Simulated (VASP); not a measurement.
Write the native input for VASP 6.6.1 that does the following.

| Quantity | Value |
| --- | --- |
| Task | single point |
| Functional | PBEsol |
| Potentials or basis | VASP PAW PBE potentials, release 64 (Hg, S) |
| Cutoff | 500 eV |
| k mesh | 6 × 6 × 4 |
| Occupations | gaussian, width 0.1 eV |
| Spin | no spin polarisation |
| Dipole correction | no |
| Further INCAR settings | ALGO = Normal; EDIFF = 1e-06; NBANDS = 22 |

The structure of Hg2S lies in POSCAR:

```
Hg2S
1.0
    3.8905394113      0.0000000000      0.0000000000
   -1.9452697057      3.3693059647      0.0000000000
    0.0000000000      0.0000000000      5.7873950247
Hg S
2 1
Direct
    0.6666666700      0.3333333300      0.5697858825
    0.3333333300      0.6666666700      0.9271940309
    0.3333333300      0.6666666700      0.3801770866
```

This cell differs from its parent crystal: Cd replaced by Hg, lengths x 0.963, strained.

One way to write it, as run:

INCAR

```
SYSTEM = Hg2S
PREC = Accurate
ENCUT = 500
EDIFF = 1E-6
ISMEAR = 0
SIGMA = 0.1
LREAL = .FALSE.
LASPH = .TRUE.
NELM = 120
ALGO = Normal
ISIF = 2
LWAVE = .FALSE.
LCHARG = .FALSE.
GGA = PS
NBANDS = 22
GGA_COMPAT = .FALSE.
```

KPOINTS

```
regular mesh
0
G
  6 6 4
  0 0 0
```

Potentials or basis: VASP PAW PBE potentials, release 64 (Hg, S).

Command:

```sh
$ cat potpaw_PBE.64/Hg/POTCAR potpaw_PBE.64/S/POTCAR > POTCAR
$ mpirun -np 1 vasp_std > vasp.out
```

Results of the run:

The pressure is 1.9 GPa. The largest force is 1.046 eV/Å. The band gap on the k mesh is zero (bands 15 and 16 overlap by 0.11 eV).

Caveat: the cell differs from its parent crystal (Cd replaced by Hg, lengths x 0.963, strained); semilocal functionals underestimate gaps, and a narrow one can read as zero; the PAW data sets were made with another functional, which shifts forces and pressure a little; spin-orbit coupling is left out, which moves the levels of the heavy elements.

Wall time 23 s on 1 thread of Intel Xeon 8481C (shared host), peak memory 0.19 GiB.
